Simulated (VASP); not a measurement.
Input of a VASP 6.6.1 run:

File INCAR:

```
SYSTEM = ZnS
ALGO     = Normal         ! electronic algorithm
EDIFF    = 1E-6           ! SCF threshold, eV
ENCUT    = 500            ! plane-wave cutoff, eV
GGA      = PE             ! functional
GGA_COMPAT= .False.      
ISIF     = 2              ! what is computed and relaxed
ISMEAR   = -1             ! smearing method
IVDW     = 13             ! dispersion correction
LASPH    = .True.         ! aspherical terms in the spheres
LCHARG   = .True.         ! write CHGCAR
LELF     = .True.         ! ELF
LREAL    = .False.        ! projectors in reciprocal space
LVHAR    = .True.       
LWAVE    = .False.        ! write WAVECAR
NBANDS   = 26             ! bands
NELM     = 120            ! most SCF steps
PREC     = Accurate       ! precision mode
SIGMA    = 0.1            ! smearing width, eV
```

File KPOINTS:

```
k-points
0
Gamma
  6 6 3
  0 0 0
```

File POSCAR:

```
ZnS
1.0
    3.7612669800      0.0000000000      0.0000000000
   -1.8806334900      3.2573499800      0.0000000000
    0.0000000000      0.0000000000      6.1526471700
Zn S
2 2
Direct
    0.6666700000      0.3333300000      0.0000000000
    0.3333400000      0.6666700000      0.5000000000
    0.6666700000      0.3333300000      0.3750000000
    0.3333400000      0.6666700000      0.8750000000
```

Potentials or basis: VASP PAW PBE potentials, release 64 (Zn, S).

Launch:

```sh
$ cat potpaw_PBE.64/Zn/POTCAR potpaw_PBE.64/S/POTCAR > POTCAR
$ mpirun -np 1 vasp_std > vasp.out
```

Task: What does it give for the band gap on the k mesh?

Result: 2.40 eV.

Task: Predict the dispersion energy per atom.

Result: -0.321 eV.

Task: Predict the pressure.

Result: 2.8 GPa.

Task: Predict the largest force.

Result: 0.021 eV/Å.

Forces on the atoms (eV/Å):
```
Zn   0.000  0.000  0.021
Zn   0.000  0.000  0.021
S    0.000  0.000 -0.021
S    0.000  0.000 -0.021
```

A hybrid or GW would open this gap; PBE tends to underestimate it.

Cost: the PBE+D4 single point behind this (4 atoms in its input) took 46 s of wall time on one MPI rank of Intel Xeon 8481C. The host was shared with other jobs.
